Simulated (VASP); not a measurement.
Here is a VASP 6.6.1 calculation.

INCAR

```
  ALGO = Normal
  EDIFF = 1E-7
  ENCUT = 520
  GGA = PE
  ISIF = 2
  ISMEAR = 0
  ISYM = 0
  LASPH = T
  LCHARG = F
  LREAL = F
  LWAVE = F
  NBANDS = 17
  NELM = 60
  PREC = Accurate
  SIGMA = 0.1
```

KPOINTS

```
k-points
0
Gamma
  13 7 13
```

The input POSCAR:

```
Ni
1.0
    0.0000000000      1.7250000000      1.7250000000
    3.4500000000      0.0000000000      3.4500000000
    1.7250000000      1.7250000000      0.0000000000
Ni
2
Direct
    0.0000000000      0.0000000000      0.0000000000
    0.0000000000      0.5000000000      0.0000000000
```

Potentials or basis: VASP PAW PBE potentials, release 64 (Ni).

Command:

```sh
$ cat potpaw_PBE.64/Ni/POTCAR > POTCAR
$ mpirun -np 1 vasp_std > vasp.out
```

(1) Predict the band gap on the k mesh.

(2) What does it give for the pressure?

Answers

(1) zero (bands 10 and 11 overlap by 0.84 eV).

(2) 12.1 GPa.

Caveat: the cell stands under pressure; the run has no spin polarisation.

Time and hardware: a run of the PBE single point behind this (2 atoms in its input) took 9.7 min (wall time) on one MPI rank of AMD EPYC 7571. The host was shared with other jobs, which can slow a run.
